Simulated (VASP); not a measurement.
Here is a VASP 6.6.1 calculation.

POSCAR

```
Ti25O48
1.0
    9.1828280000      0.0000000000      0.0000000000
    0.0000000000      9.1828280000      0.0000000000
    0.0000000000      0.0000000000      8.8166120000
Ti O
25 48
Direct
    0.0036310000      0.9975310000      0.0018450000
    0.0007920000      0.9995350000      0.3385380000
    0.0039330000      0.9978690000      0.6749670000
    0.0026780000      0.5096970000      0.0039850000
    0.0061390000      0.5081040000      0.3403980000
    0.0033160000      0.5099880000      0.6769500000
    0.5017110000      0.0106200000      0.0044720000
    0.5185480000      0.9752480000      0.3392940000
    0.5012070000      0.0109410000      0.6732860000
    0.5057360000      0.4967000000      0.0058560000
    0.4880410000      0.5324260000      0.3396360000
    0.5051210000      0.4968350000      0.6744680000
    0.2346280000      0.2518290000      0.1682610000
    0.2346670000      0.2521210000      0.5113830000
    0.2551280000      0.2610370000      0.8402530000
    0.2505920000      0.7567860000      0.1712830000
    0.2506780000      0.7572250000      0.5091930000
    0.2619710000      0.7528400000      0.8401150000
    0.7722500000      0.2552970000      0.1672820000
    0.7722750000      0.2558770000      0.5104450000
    0.7515480000      0.2464590000      0.8385210000
    0.7562150000      0.7505240000      0.1696130000
    0.7561150000      0.7507260000      0.5073690000
    0.7449500000      0.7545360000      0.8385670000
    0.5034020000      0.2538750000      0.3392410000
    0.1573210000      0.1513970000      0.0015160000
    0.1599110000      0.1486230000      0.3401840000
    0.1580180000      0.1508430000      0.6773270000
    0.1578210000      0.6566370000      0.0042910000
    0.1603890000      0.6517680000      0.3389570000
    0.1585310000      0.6558250000      0.6741220000
    0.6605210000      0.1535050000      0.0093550000
    0.6768160000      0.1373510000      0.3390620000
    0.6603680000      0.1539900000      0.6686970000
    0.6603400000      0.6465370000      0.0066450000
    0.6565040000      0.6550770000      0.3392070000
    0.6596290000      0.6471540000      0.6718780000
    0.3464160000      0.3536400000      0.0099690000
    0.3298440000      0.3702930000      0.3396480000
    0.3461050000      0.3540960000      0.6694280000
    0.3471270000      0.8603590000      0.0068600000
    0.3500640000      0.8526860000      0.3395460000
    0.3464070000      0.8610500000      0.6720900000
    0.8487020000      0.3568210000      0.0013540000
    0.8467650000      0.3589790000      0.3384720000
    0.8493450000      0.3562530000      0.6772610000
    0.8481580000      0.8518210000      0.0045250000
    0.8464200000      0.8557910000      0.3398300000
    0.8488260000      0.8510330000      0.6743380000
    0.0927390000      0.4016840000      0.1699440000
    0.0917700000      0.4011640000      0.5081540000
    0.1005480000      0.4075690000      0.8394140000
    0.0978390000      0.9021570000      0.1741510000
    0.0971280000      0.9014000000      0.5048310000
    0.0996090000      0.9021760000      0.8393710000
    0.5879450000      0.3898720000      0.1838040000
    0.5987000000      0.3989920000      0.8393300000
    0.5986480000      0.8966430000      0.1632560000
    0.5999100000      0.8978090000      0.5160030000
    0.5971360000      0.9058040000      0.8392520000
    0.4182300000      0.1165280000      0.1842730000
    0.4188190000      0.1177990000      0.4948630000
    0.4079600000      0.1084720000      0.8395200000
    0.4067390000      0.6099930000      0.1627450000
    0.4080960000      0.6109730000      0.5155700000
    0.4095460000      0.6017840000      0.8394500000
    0.9148360000      0.1062720000      0.1704870000
    0.9138560000      0.1059030000      0.5087630000
    0.9062580000      0.1001160000      0.8393360000
    0.9096150000      0.6062810000      0.1738540000
    0.9087450000      0.6053260000      0.5045560000
    0.9071460000      0.6054800000      0.8392280000
    0.5884100000      0.3911540000      0.4943830000
```

Contents of INCAR.step1:

```
SYSTEM = Ti25O48
ALGO = Normal ; EDIFF = 1E-5
ENCUT = 580 ; GGA = PE
GGA_COMPAT = .FALSE. ; ISMEAR = -1
ISYM = 0 ; LASPH = .TRUE.
LCHARG = .FALSE. ; LREAL = Auto
LWAVE = .TRUE. ; NBANDS = 336
NCORE = 4 ; NELM = 120
PREC = Accurate ; SIGMA = 0.05
```

INCAR.step2

```
SYSTEM = Ti25O48
ALGO = Normal ; EDIFF = 1E-6
ENCUT = 580 ; GGA_COMPAT = .FALSE.
ISIF = 2 ; ISMEAR = -1
ISTART = 1 ; ISYM = 0
LASPH = .TRUE. ; LCHARG = .FALSE.
LMIXTAU = .TRUE. ; LREAL = Auto
LWAVE = .FALSE. ; METAGGA = R2SCAN
NBANDS = 336 ; NCORE = 4
NELM = 120 ; PREC = Accurate
SIGMA = 0.05
```

KPOINTS

```
Automatic mesh
0
Gamma
  1 1 1
  0.25 0.25 0.25
```

Potentials or basis: VASP PAW PBE potentials, release 64 (Ti_sv, O).

Launch:

```console
$ cat potpaw_PBE.64/Ti_sv/POTCAR potpaw_PBE.64/O/POTCAR > POTCAR
$ cp INCAR.step1 INCAR
$ mpirun -np 4 vasp_std > vasp.out
$ cp INCAR.step2 INCAR
$ mpirun -np 4 vasp_std > vasp.out
```

Question: What does it give for the band gap on the k mesh?

Answer: 0.06 eV.

Question: Estimate the largest force.

Answer: 0.173 eV/Å.

Forces in eV/Å, atoms in the order of the input:
```
Ti  -0.004 -0.034  0.055
Ti   0.008 -0.066  0.042
Ti  -0.043 -0.062  0.045
Ti   0.045  0.065 -0.062
Ti  -0.020  0.065 -0.055
Ti  -0.005  0.030 -0.050
Ti   0.011 -0.104  0.102
Ti  -0.099  0.068 -0.018
Ti   0.035 -0.080 -0.015
Ti  -0.041  0.077 -0.014
Ti   0.102 -0.067  0.010
Ti  -0.022  0.104 -0.109
Ti  -0.043 -0.044 -0.097
Ti  -0.039 -0.009  0.125
Ti  -0.041 -0.031 -0.060
Ti  -0.078  0.024 -0.134
Ti  -0.058 -0.010 -0.007
Ti  -0.101  0.052  0.047
Ti   0.038  0.015 -0.110
Ti   0.032  0.049  0.090
Ti   0.046  0.042  0.048
Ti   0.051  0.012  0.001
Ti   0.071 -0.019  0.136
Ti   0.096 -0.046 -0.043
Ti  -0.003 -0.004  0.010
O   -0.067 -0.050  0.070
O   -0.111 -0.047 -0.043
O   -0.103 -0.042 -0.054
O   -0.051 -0.093  0.066
O   -0.038 -0.057  0.078
O   -0.069 -0.076 -0.040
O   -0.077 -0.071  0.018
O    0.054 -0.002  0.008
O   -0.089 -0.064 -0.003
O   -0.128 -0.106  0.023
O   -0.088  0.020 -0.035
O   -0.089 -0.110  0.010
O    0.083  0.064  0.010
O   -0.049  0.006 -0.013
O    0.088  0.074 -0.022
O    0.086  0.113 -0.010
O    0.094 -0.022  0.027
O    0.131  0.111 -0.019
O    0.098  0.031  0.055
O    0.113  0.046  0.036
O    0.070  0.047 -0.064
O    0.070  0.077  0.044
O    0.032  0.054 -0.079
O    0.052  0.092 -0.058
O   -0.019 -0.032  0.078
O    0.045 -0.031  0.000
O    0.025 -0.083  0.016
O   -0.005 -0.015 -0.049
O    0.036  0.000 -0.001
O    0.091 -0.081 -0.013
O    0.121  0.007 -0.056
O   -0.019 -0.072  0.012
O    0.056 -0.031 -0.052
O   -0.046 -0.046  0.008
O   -0.028  0.059 -0.016
O   -0.102  0.082 -0.054
O   -0.125 -0.002  0.054
O    0.017  0.079 -0.012
O    0.061  0.024 -0.003
O   -0.061  0.037  0.063
O    0.039 -0.063  0.022
O   -0.038  0.032  0.004
O    0.030  0.029 -0.077
O   -0.029  0.081 -0.015
O   -0.036 -0.004  0.017
O    0.013  0.018  0.051
O   -0.088  0.078  0.020
O    0.110 -0.085  0.061
```

Caveat: the smearing spreads over this small gap; the PAW data sets were made with another functional, which shifts forces and pressure a little.

The r2SCAN single point behind this (73 atoms in its input) took 40 min (wall time) on 4 MPI ranks of Intel Xeon Platinum 8488C (Sapphire Rapids). The host was shared, so the time is rough.
